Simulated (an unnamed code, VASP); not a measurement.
**One calculation of HfSeS, two programs**

```xyz
3
Lattice="3.4920 0.0000 0.0000 -1.7460 3.0242 0.0000 0.0000 0.0000 32.0000" Properties=species:S:1:pos:R:3 pbc="T T T"
Hf    0.0000    0.0000   16.0778
S     0.0000    2.0161   17.4791
Se    1.7460    1.0081   14.4431
```

Alike in both runs: task single point; functional PBE; dispersion D3(BJ); k mesh 9 × 9 × 1; occupations gaussian, width 0.02 eV; no spin polarisation.

```csv
,VASP,unnamed code
version,VASP 6.6.1,unnamed code
potentials or method,"VASP PAW PBE potentials, release 64 (Hf_pv, S, Se)","scalar-relativistic, plane waves, PAW"
plane-wave cutoff (eV),400,420
valence electrons in the cell,22,48
```

```csv
,VASP,unnamed code,unnamed code less VASP
gap on the k mesh at the Fermi level (eV),0.23,0.20,-0.024
least direct gap on the mesh (eV),1.44,1.41,-0.030
rms of the force components (eV/Å),0.490,0.511,+0.0207
```

Atom by atom the forces differ by 0.021 eV/Å (rms over components). VASP's potentials hold 22 valence electrons a cell and the unnamed code's 48, so a difference there can come from the potentials and not from the codes. The unnamed code's warnings: xc potential rough in thin density.

Spin-orbit coupling is off throughout.

Cost of the runs:

|  | VASP | unnamed code |
| --- | --- | --- |
| wall time | not given | 19 s |
| run on | 1 core | 1 thread |
| processor | Intel Xeon 8481C | Arm Neoverse V1 |
| launch command | `mpirun -np 1 vasp_std > vasp.out` | `dft run input.yaml --threads 1 --pin off --max-ram 3072MiB --backend cpu --events-out ev --progress --plain --runs-dir out` |

Each time is that of a single run on a shared host, so it is rough. A run may also have computed things that aren't shown. The unnamed code was a development build.
